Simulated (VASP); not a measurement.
# Ga6AsP4 (a cell with a defect) in VASP: notebook

The runs below take Ga6AsP4 (a cell with a defect) through single point, with PBE.

All numbers are computed with VASP 6.6.1; they aren't measurements. Logs are shortened: lines on timing, memory, paths and dates and some standing lists are left out, and cuts for length are marked.

### 1 The cell of the first run

The cell holds a defect, 11 atoms: a = 6.394 Å, b = 6.722 Å, c = 6.722 Å, α = 120.00°, β = 90.00°, γ = 90.00°.

### 2 Single point, PBE

Contents of INCAR:

```
  PREC = Accurate
  ENCUT = 400
  EDIFF = 1E-6
  ISMEAR = 0
  SIGMA = 0.02
  LREAL = F
  LASPH = T
  NELM = 120
  ALGO = Normal
  ISIF = 2
  LWAVE = F
  LCHARG = T
  GGA = PE
  LELF = T
  LVHAR = T
  NBANDS = 62
  GGA_COMPAT = F
```

Contents of KPOINTS:

```
Automatic mesh
0
Gamma
  2 3 3
  0.5 0 0
```

Contents of POSCAR:

```
Ga6AsP4
1.0
    0.0000000000      0.0000000000      6.3938253771
   -5.8216462079     -3.3611290053      0.0000000000
    5.8216462079     -3.3611290053      0.0000000000
Ga As P
6 1 4
Direct
    0.4929598189      0.3350114283      0.3369184490
    0.4980980574      0.9967324486      0.6670150574
    0.5117165088      0.6615221117     -0.0049100041
    0.9910771137      0.2655193866      0.9922413221
    1.0076176029      0.9643225405      0.3097243626
    0.9850572433      0.7559757124      0.7071749111
    0.8725619908      0.3450057648      0.3934133783
    0.8817750982      0.6281108120     -0.0112755174
    0.3776534168      0.3283384954      0.9971170266
    0.3818219698      0.9921648845      0.3300209028
    0.3696114393      0.6717408776      0.6714488640
```

Potentials or basis: VASP PAW PBE potentials, release 64 (Ga_d, As, P).

The run is started by

```console
cat potpaw_PBE.64/Ga_d/POTCAR potpaw_PBE.64/As/POTCAR potpaw_PBE.64/P/POTCAR > POTCAR
mpirun -np 1 vasp_std > vasp.out
```

OUTCAR:

```text
PREC = Accurate
   ENCUT = 400
   EDIFF = 1E-6
   ISMEAR = 0
   LREAL = F
   LASPH = T
   NELM = 120
   ISIF = 2
   GGA = PE

 ion  position               nearest neighbor table
   1  0.493  0.335  0.337-   9 2.38  10 2.39  11 2.39   7 2.45
   2  0.498  0.997  0.667-  11 2.35   9 2.35  10 2.37
   3  0.512  0.662  0.995-   8 2.38  10 2.39  11 2.39   9 2.40
   4  0.991  0.266  0.992-   9 2.50   8 2.55   7 2.59
   5  0.008  0.964  0.310-   8 2.35  10 2.40   7 2.48
   6  0.985  0.756  0.707-  11 2.51   8 2.53   7 2.60
   7  0.873  0.345  0.393-   1 2.45   5 2.48   4 2.59   6 2.60
   8  0.882  0.628  0.989-   5 2.35   3 2.38   6 2.53   4 2.55
   9  0.378  0.328  0.997-   2 2.35   1 2.38   3 2.40   4 2.50
  10  0.382  0.992  0.330-   2 2.37   3 2.39   1 2.39   5 2.40
  11  0.370  0.672  0.671-   2 2.35   1 2.39   3 2.39   6 2.51

  LATTYP: Found a hexagonal cell.
 ALAT       =     6.7222580105
 C/A-ratio  =     0.9511425130

  Lattice vectors:

 A1 = (  -5.8216462079,  -3.3611290053,   0.0000000000)
 A2 = (   5.8216462079,  -3.3611290053,   0.0000000000)
 A3 = (   0.0000000000,   0.0000000000,   6.3938253771)

Analysis of symmetry for initial positions (statically):
=====================================================================
 Subroutine PRICEL returns:
 Original cell was already a primitive cell.

 Routine SETGRP: Setting up the symmetry group for a
 hexagonal supercell.

 Subroutine GETGRP returns: Found  1 space group operations
 (whereof  1 operations were pure point group operations)
 out of a pool of 24 trial point group operations.

The static configuration has the point symmetry C_1 .

Analysis of symmetry for dynamics (positions and initial velocities):
=====================================================================
 Subroutine PRICEL returns:
 Original cell was already a primitive cell.

 Routine SETGRP: Setting up the symmetry group for a
 hexagonal supercell.

 Subroutine GETGRP returns: Found  1 space group operations
 (whereof  1 operations were pure point group operations)
 out of a pool of 24 trial point group operations.

The dynamic configuration has the point symmetry C_1 .

 Subroutine INISYM returns: Found  1 space group operations
 (whereof  1 operations are pure point group operations),
 and found     1 'primitive' translations

----------------------------------------------------------------------------------------

                                     Primitive cell

  volume of cell :     250.2198

  direct lattice vectors                    reciprocal lattice vectors
     0.000000000  0.000000000  6.393825377     0.000000000  0.000000000  0.156400893
    -5.821646208 -3.361129005  0.000000000    -0.085886360 -0.148759539  0.000000000
     5.821646208 -3.361129005  0.000000000     0.085886360 -0.148759539  0.000000000

  length of vectors
     6.393825377  6.722258011  6.722258011     0.156400893  0.171772719  0.171772719

  position of ions in fractional coordinates (direct lattice)
     0.492959819  0.335011428  0.336918449
     0.498098057  0.996732449  0.667015057
     0.511716509  0.661522112  0.995089996
     0.991077114  0.265519387  0.992241322
     0.007617603  0.964322540  0.309724363
     0.985057243  0.755975712  0.707174911
     0.872561991  0.345005765  0.393413378
     0.881775098  0.628110812  0.988724483
     0.377653417  0.328338495  0.997117027
     0.381821970  0.992164884  0.330020903
     0.369611439  0.671740878  0.671448864

  ion indices of the primitive-cell ions
   primitive index   ion index
                 1           1
                 2           2
                 3           3
                 4           4
                 5           5
                 6           6
                 7           7
                 8           8
                 9           9
                10          10
                11          11

----------------------------------------------------------------------------------------

 KPOINTS: Automatic mesh

Automatic generation of k-mesh.
 Grid dimensions read from file:
 generate k-points for:    2    3    3

 Generating k-lattice:

  Cartesian coordinates                     Fractional coordinates (reciprocal lattice)
     0.000000000  0.000000000  0.078200447     0.500000000  0.000000000  0.000000000
    -0.028628787 -0.049586513  0.000000000     0.000000000  0.333333333  0.000000000
     0.028628787 -0.049586513  0.000000000     0.000000000  0.000000000  0.333333333

  Length of vectors
     0.078200447  0.057257573  0.057257573

  Shift w.r.t. Gamma in fractional coordinates (k-lattice)
     0.500000000  0.000000000  0.000000000

 Subroutine IBZKPT returns following result:
 ===========================================

 Found      9 irreducible k-points:

 Following reciprocal coordinates:
            Coordinates               Weight
  0.250000  0.000000  0.000000      2.000000
  0.250000  0.333333  0.000000      2.000000
  0.250000  0.000000  0.333333      2.000000
  0.250000 -0.333333  0.333333      2.000000
  0.250000 -0.333333  0.000000      2.000000
  0.250000  0.000000 -0.333333      2.000000
  0.250000  0.333333 -0.333333      2.000000
  0.250000  0.333333  0.333333      2.000000
  0.250000 -0.333333 -0.333333      2.000000
   k-points           NKPTS =      9   k-points in BZ     NKDIM =      9   number of bands    NBANDS=     62
   number of dos      NEDOS =    301   number of ions     NIONS =     11
   total plane-waves  NPLWV =  96768
   dimension x,y,z NGX =    42 NGY =   48 NGZ =   48
   dimension x,y,z NGXF=    84 NGYF=   96 NGZF=   96
   ions per type =               6   1   4
   NGX,Y,Z   is equivalent  to a cutoff of  10.92, 11.87, 11.87 a.u.
   NGXF,Y,Z  is equivalent  to a cutoff of  21.84, 23.74, 23.74 a.u.
 SYSTEM =  unknown system
   PREC   = accura    normal or accurate (medium, high low for compatibility)
   ISTART =      0    job   : 0-new  1-cont  2-samecut
   ICHARG =      2    charge: 1-file 2-atom 10-const
   ISPIN  =      1    spin polarized calculation?
   LNONCOLLINEAR =      F non collinear calculations
   LSORBIT =      F    spin-orbit coupling
   LASPH  =      T    aspherical Exc in radial PAW
   ENCUT  =  400.0 eV  29.40 Ry    5.42 a.u.  10.43 10.96 10.96*2*pi/ulx,y,z
   NELM   =    120;   NELMIN=  2; NELMDL= -5     # of ELM steps
   EDIFF  = 0.1E-05   stopping-criterion for ELM
   LREAL  =      F    real-space projection
   EDIFFG = 0.1E-04   stopping-criterion for IOM
   NSW    =      0    number of steps for IOM
   IBRION =     -1    ionic relax: 0-MD 1-quasi-New 2-CG
   NFREE  =      0    steps in history (QN), initial steepest desc. (CG)
   ISIF   =      2    stress and relaxation
   ISYM   =      2    0-nonsym 1-usesym 2-fastsym
   POTIM  = 0.5000    time-step for ionic-motion
   TEBEG  =    0.0;   TEEND  =   0.0 temperature during run
   PSTRESS=    0.0 pullay stress
   NELECT =     103.0000    total number of electrons
   NUPDOWN=      -1.0000    fix difference up-down
   EMIN   =  10.00;   EMAX   =-10.00  energy-range for DOS
   EFERMI =   0.00;   METHOD = LEGACY
   ISMEAR =     0;   SIGMA  =   0.02  broadening in eV -4-tet -1-fermi 0-gaus
   EFERMI_NEDOS =   21; number of points for ismear=-14 and -15
   IALGO  =     38    algorithm
   IMIX   =      4    mixing-type and parameters
     AMIX     =   0.40;   BMIX     =  1.00
     AMIX_MAG =   1.60;   BMIX_MAG =  1.00
  volume/ion in A,a.u.               =      22.75       153.51
  Fermi-wavevector in a.u.,A,eV,Ry     =   1.217811  2.301330 20.178314  1.483064
  Thomas-Fermi vector in A             =   2.353119
   LORBIT       =      0    0 simple, 1 ext, 2 COOP (PROOUT), +10 PAW based schemes
   GGA     = PE    functional components
   LHFCALC =     F    Hartree Fock is set to
   AEXX    =    0.0000 exact exchange contribution
   IVDW    =     0    specifies the selected vdW correction
   LEPSILON=     F    determine dielectric tensor
   LRPA    =     F    only Hartree local field effects (RPA)
 non-spin polarized calculation
 Gauss-broadening in eV      SIGMA  =   0.02
  energy-cutoff  :      400.00
  volume of cell :      250.22
 maximum number of plane-waves:      4563
 NGX is ok and might be reduce to    42
   NGX = 21   NGY = 21   NGZ = 21

 number of electron     103.0000004 magnetization

 Free energy of the ion-electron system (eV)
  ---------------------------------------------------
  ext. energy  EPLUGINS =         0.00000000
  ---------------------------------------------------
  free energy    TOTEN  =       -45.19657325 eV

  energy without entropy =      -45.19529977  energy(sigma->0) =      -45.19593651

 E-fermi :   4.1958     XC(G=0):  -9.4576

 val. band max:        4.1956834622   @ k =   0.2500   0.3333   0.0000
 cond. band min:       4.2533570661   @ k =   0.2500   0.3333  -0.3333
 fundamental gap:      0.0576736039
 Fermi energy:         4.1957515253

 k-point     1 :       0.2500    0.0000    0.0000
  band No.  band energies     occupation
      1     -11.1484      2.00000
      2     -11.1454      2.00000
      3     -11.1341      2.00000
      4     -11.0389      2.00000
      5     -11.0346      2.00000
      6     -10.9985      2.00000
[... 54 lines left out ...]
     61       8.0650      0.00000
     62       8.1025      0.00000

 k-point     2 :       0.2500    0.3333    0.0000
  band No.  band energies     occupation
      1     -11.1492      2.00000
      2     -11.1452      2.00000
      3     -11.1342      2.00000
      4     -11.0410      2.00000
      5     -11.0358      2.00000
      6     -10.9997      2.00000
[... 444 lines left out ...]
     61       7.7229      0.00000
     62       7.8708      0.00000

 k-point     9 :       0.2500   -0.3333   -0.3333
  band No.  band energies     occupation
      1     -11.1488      2.00000
      2     -11.1458      2.00000
      3     -11.1345      2.00000
      4     -11.0409      2.00000
      5     -11.0367      2.00000
      6     -11.0021      2.00000
[... 54 lines left out ...]
     61       7.6373      0.00000
     62       7.8746      0.00000

------------------------ aborting loop because EDIFF is reached ----------------------------------------

  FORCE on cell =-STRESS in cart. coord.  units (eV):
  Direction    XX          YY          ZZ          XY          YZ          ZX
  --------------------------------------------------------------------------------------
  -------------------------------------------------------------------------------------
  Total       -3.5904694     -1.3162491     -2.9578664     -1.2325228     -0.1940184     -0.0882071
  in kB      -22.9900574     -8.4280463    -18.9394508     -7.8919405     -1.2423150     -0.5647972
  external PRESSURE =     -16.7858515 kB  Pullay stress =       0.0000000 kB

 VOLUME and BASIS-vectors are now :
 -----------------------------------------------------------------------------
  energy-cutoff  :      400.00
  volume of cell :      250.22
      direct lattice vectors                 reciprocal lattice vectors
     0.000000000  0.000000000  6.393825377     0.000000000  0.000000000  0.156400893
    -5.821646208 -3.361129005  0.000000000    -0.085886360 -0.148759539  0.000000000
     5.821646208 -3.361129005  0.000000000     0.085886360 -0.148759539  0.000000000

 POSITION                                       TOTAL-FORCE (eV/Angst)
 -----------------------------------------------------------------------------------
      0.01110     -2.25844      3.15190         0.036031      0.015166     -0.026016
     -1.91950     -5.59207      3.18475         0.085691     -0.009127     -0.043190
      1.94191     -5.56809      3.27183         0.064809     -0.000142      0.005532
      4.23072     -4.22750      6.33677        -0.094649     -0.025069     -0.028704
     -3.81084     -4.28224      0.04871         0.373591     -0.142952     -0.068275
     -0.28410     -4.91784      6.29828        -0.026810     -0.062316      0.019102
      0.28181     -2.48192      5.57901        -0.537623      0.221920      0.192339
      2.09937     -5.43439      5.63792        -0.062518      0.023536     -0.007316
      3.89339     -4.45503      2.41465         0.058553      0.001358     -0.054996
     -3.85477     -4.44404      2.44130         0.045975     -0.013499      0.011539
     -0.00170     -4.51463      2.36323         0.056949     -0.008874     -0.000016
 -----------------------------------------------------------------------------------
    total drift:                               -0.000147      0.000217      0.000930

  FREE ENERGIE OF THE ION-ELECTRON SYSTEM (eV)
  ---------------------------------------------------
  free  energy   TOTEN  =       -45.1965732531 eV

  energy  without entropy=      -45.1952997718  energy(sigma->0) =      -45.19593651
```

Run time: 2.2 min. Hardware: 1 thread of Intel Xeon Platinum 8375C at 2.90GHz (Ice Lake), shared host; peak memory 0.33 GiB.

What came out:

- Free energy: -45.1966 eV
- Pressure: -1.7 GPa
- Largest force: 0.613 eV/Å
- Band gap on the k mesh: zero (an odd number of electrons rules out a gap without spin polarisation)

Forces in eV/Å, atoms in the order of the input:
```
Ga   0.036  0.015 -0.026
Ga   0.086 -0.009 -0.043
Ga   0.065  0.000  0.006
Ga  -0.095 -0.025 -0.029
Ga   0.374 -0.143 -0.068
Ga  -0.027 -0.062  0.019
As  -0.538  0.222  0.192
P   -0.063  0.024 -0.007
P    0.059  0.001 -0.055
P    0.046 -0.013  0.012
P    0.057 -0.009  0.000
```

Stress tensor (GPa, compression positive):
```
-2.30 -0.79 -0.06
-0.79 -0.84 -0.12
-0.06 -0.12 -1.89
```

Levels at points of the mesh, in eV from the Fermi level:
```tsv
k point	band 50	band 51	band 52	band 53	band 54	band 55
(0.25, 0.00, 0.00)	-1.21	-1.18	0.23	1.25	1.33	1.76
```

Caveat: the k points lie up to 0.49 Å⁻¹ apart, too coarse for converged energies and pressures of a metal; an odd number of electrons without spin polarisation forces a metal; a magnetic or distorted state may lie lower.

### 3 Single point, PBE

Contents of INCAR:

```
SYSTEM = Ga6AsP4
PREC     = Accurate       ! precision mode
ENCUT    = 400            ! plane-wave cutoff, eV
EDIFF    = 1E-6           ! SCF threshold, eV
ISMEAR   = 0              ! smearing method
SIGMA    = 0.02           ! smearing width, eV
LREAL    = .False.        ! projectors in reciprocal space
LASPH    = .True.         ! aspherical terms in the spheres
NELM     = 120            ! most SCF steps
ALGO     = Normal         ! electronic algorithm
ISIF     = 2              ! what is computed and relaxed
LWAVE    = .False.        ! write WAVECAR
LCHARG   = .False.        ! write CHGCAR
GGA      = PE             ! functional
NBANDS   = 62             ! bands
GGA_COMPAT= .False.
```

KPOINTS is that of step 2.

Contents of POSCAR:

```
Ga6AsP4
1.0
    0.0000000000      0.0000000000      6.3938253771
   -5.8216462079     -3.3611290053      0.0000000000
    5.8216462079     -3.3611290053      0.0000000000
Ga As P
6 1 4
Direct
    0.4938550576      0.3334764269      0.3395676593
    0.5061311201      0.9977570432      0.6641065721
    0.5111481480      0.6618804699     -0.0050523634
    0.9956934424      0.2492451766      1.0007023837
    1.0195292514      0.9676683991      0.2630115282
    0.9816725716      0.7406085807      0.7063519473
    0.8446660147      0.3270357618      0.4785643790
    0.8798216511      0.6203005379      0.0018481498
    0.3882018750      0.3274127328      0.9991852624
    0.3789712507      0.9899811499      0.3256922423
    0.3702601902      0.6735227805      0.6704672874
```

Potentials or basis: VASP PAW PBE potentials, release 64 (Ga_d, As, P).

The run is started by

```console
cat potpaw_PBE.64/Ga_d/POTCAR potpaw_PBE.64/As/POTCAR potpaw_PBE.64/P/POTCAR > POTCAR
mpirun -np 1 vasp_std > vasp.out
```

Wall time 2.5 min (1 thread of Intel Xeon Platinum 8375C at 2.90GHz (Ice Lake), shared host); peak memory 0.33 GiB.

The run converged. Its results:

| Quantity | Value |
| --- | --- |
| Free energy | -44.3869 eV |
| Pressure | -0.7 GPa |
| Largest force | 0.726 eV/Å |
| Band gap on the k mesh | zero (an odd number of electrons rules out a gap without spin polarisation) |

Forces in eV/Å, atoms in the order of the input:
```
Ga  -0.010  0.067 -0.040
Ga   0.174  0.027 -0.065
Ga   0.043  0.011  0.010
Ga   0.034 -0.058 -0.126
Ga   0.318 -0.040  0.021
Ga   0.022 -0.179  0.049
As  -0.702  0.089  0.164
P   -0.075  0.035  0.009
P    0.006  0.042 -0.033
P    0.102 -0.030  0.081
P    0.087  0.036 -0.070
```

Stress tensor (GPa, compression positive):
```
-2.54 -0.30 -0.55
-0.30  0.91 -0.48
-0.55 -0.48 -0.42
```

Levels at points of the mesh, in eV from the Fermi level:
| k point | band 50 | band 51 | band 52 | band 53 | band 54 | band 55 |
| --- | --- | --- | --- | --- | --- | --- |
| (0.25, 0.00, 0.00) | -1.23 | -1.10 | 0.28 | 0.72 | 1.25 | 1.86 |

Caveat: the k points lie up to 0.49 Å⁻¹ apart, too coarse for converged energies and pressures of a metal; an odd number of electrons without spin polarisation forces a metal; a magnetic or distorted state may lie lower.

[end of part 1 of 3]

The gap in the log of VASP goes by the Fermi energy; the results here count the filled bands.